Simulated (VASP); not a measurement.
Here is a VASP 6.6.1 calculation.

Contents of INCAR:

```
SYSTEM = Ge
PREC = Accurate ; ENCUT = 410
EDIFF = 1E-6 ; ISMEAR = 0
SIGMA = 0.03 ; LREAL = .False.
LASPH = .True. ; NELM = 120
ALGO = Normal ; ISIF = 2
LWAVE = .False. ; LCHARG = .False.
LDIPOL = .True. ; IDIPOL = 3
DIPOL = 0.5 0.5 0.292 ; GGA = CA
NBANDS = 21 ; GGA_COMPAT = .False.
NELMDL = -8
```

Contents of KPOINTS:

```
regular mesh
0
Gamma
  12 12 1
  0 0 0
```

POSCAR

```
Ge
1.0
    3.9515200733      0.0000000000      0.0000000000
   -1.9757600367      3.4221167670      0.0000000000
    0.0000000000      0.0000000000     25.1599999975
Ge
2
Direct
    0.3333333333      0.6666666667      0.2790766477
    0.6666666667      0.3333333333      0.3043891711
```

Potentials or basis: VASP PAW LDA potentials, release 64 (Ge_d).

Run with:

```bash
$ cat potpaw_LDA.64/Ge_d/POTCAR > POTCAR
$ mpirun -np 1 vasp_std > vasp.out
```

Predict the band gap on the k mesh.

zero (filled and empty bands touch).

Predict the largest force.

0.003 eV/Å.

Forces on the atoms (eV/Å):
```
Ge   0.000  0.000 -0.003
Ge   0.000  0.000  0.003
```

Cost: the LDA single point behind this (2 atoms in its input) took 2.7 min on one MPI rank of Intel Xeon (Emerald Rapids). The host was shared with other jobs, which can slow a run.
